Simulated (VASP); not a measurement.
Input of a VASP 6.6.1 run:

Contents of INCAR:

```
PREC = Accurate
ENCUT = 500
EDIFF = 1E-6
ISMEAR = 0
SIGMA = 0.01
LREAL = F
LASPH = T
NELM = 120
ALGO = Normal
ISIF = 2
LWAVE = F
LCHARG = F
GGA = PE
NBANDS = 16
GGA_COMPAT = F
```

File KPOINTS:

```
regular mesh
0
Gamma
  2 2 2
```

POSCAR

```
InP
1.0
    0.0000000000      2.9100000000      2.9100000000
    2.9100000000      0.0000000000      2.9100000000
    2.9100000000      2.9100000000      0.0000000000
In P
1 1
Direct
    0.0000000000      0.0000000000      0.0000000000
    0.2737164900      0.2589639000      0.2785308600
```

Potentials or basis: VASP PAW PBE potentials, release 64 (In_d, P).

Run with:

```sh
$ cat potpaw_PBE.64/In_d/POTCAR potpaw_PBE.64/P/POTCAR > POTCAR
$ mpirun -np 1 vasp_std > vasp.out
```

Q: Predict the band gap on the k mesh.

A: 0.42 eV, direct.

Q: Estimate the pressure.

A: 10.2 GPa.

Forces in eV/Å, atoms in the order of the input:
```
In   0.596  1.090  0.400
P   -0.596 -1.090 -0.400
```

Caveat: the k points lie up to 0.93 Å⁻¹ apart; spin-orbit coupling is left out, which moves the levels of the heavy elements; forces of over 1 eV/Å act on the atoms, so gaps and moduli don't describe the material at rest. A hybrid or GW would open this gap; PBE tends to underestimate it.

Cost: the PBE single point behind this (2 atoms in its input) took 14 s of wall time on one MPI rank of AMD EPYC 7R13. The host was shared, so the time is rough.
